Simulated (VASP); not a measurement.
**Sc7VN8: single point with PBEsol**

Crystal: Sc7VN8.

```xyz
16
Lattice="-4.4041 4.4041 0.0000 -4.4041 0.0000 4.4041 0.0000 4.4041 4.4041" Properties=species:S:1:pos:R:3 pbc="T T T"
Sc    0.0000    0.0000    0.0000
Sc   -2.2020    2.2020    0.0000
Sc   -2.2020    0.0000    2.2020
Sc    0.0000    2.2020    2.2020
Sc   -4.4041    2.2020    2.2020
Sc   -2.2020    4.4041    2.2020
Sc   -2.2020    2.2020    4.4041
V    -4.4041    4.4041    4.4041
N    -6.6061    6.6061    6.6061
N    -4.4041    4.4041    6.5371
N    -4.4041    6.5371    4.4041
N    -6.5371    4.4041    4.4041
N    -2.2710    4.4041    4.4041
N    -4.4041    2.2710    4.4041
N    -4.4041    4.4041    2.2710
N    -2.2020    2.2020    2.2020
```

```json
{"Program": "VASP 6.6.1", "Task": "single point", "Functional": "PBEsol", "Potentials or basis": "VASP PAW PBE potentials, release 64 (Sc_sv, V_sv, N)", "Cutoff": "520 eV", "k mesh": "8 × 8 × 8", "Occupations": "gaussian, width 0.1 eV", "Spin": "no spin polarisation"}
```

```yaml
Pressure: 1.0 GPa
Largest_force: 0.012 eV/Å
Band_gap_on_the_k_mesh: zero (bands 65 and 66 overlap by 1.20 eV)
```

Forces on the atoms (eV/Å):
```
Sc   0.000  0.000  0.000
Sc   0.000  0.000  0.000
Sc   0.000  0.000  0.000
Sc   0.000  0.000  0.000
Sc   0.000  0.000  0.000
Sc   0.000  0.000  0.000
Sc   0.000  0.000  0.000
V    0.000  0.000  0.000
N    0.000  0.000  0.000
N    0.000  0.000 -0.012
N    0.000 -0.012  0.000
N    0.012  0.000  0.000
N   -0.012  0.000  0.000
N    0.000  0.012  0.000
N    0.000  0.000  0.012
N    0.000  0.000  0.000
```

Levels at points of the mesh, in eV from the Fermi level:
| k point | band 62 | band 63 | band 64 | band 65 | band 66 | band 67 | band 68 | band 69 |
| --- | --- | --- | --- | --- | --- | --- | --- | --- |
| (0.00, 0.00, 0.00) | -1.38 | -1.38 | -1.38 | -0.81 | -0.81 | -0.81 | 0.84 | 0.84 |
| (0.50, 0.00, 0.00) | -2.70 | -2.54 | -2.54 | 0.13 | 0.33 | 0.33 | 1.48 | 1.48 |
| (0.50, 0.50, 0.00) | -1.87 | -1.73 | -1.73 | -0.77 | 0.22 | 0.76 | 0.76 | 1.97 |

Wall time 19 min on 1 thread of AMD EPYC 7R13 Processor (Zen 3), with other jobs on the host, peak memory 0.44 GiB.

Caveat: the PAW data sets were made with another functional, which shifts forces and pressure a little; the run has no spin polarisation. With open d or f shells a metallic result of PBEsol can be an artefact of self-interaction; +U or a hybrid may open a gap.
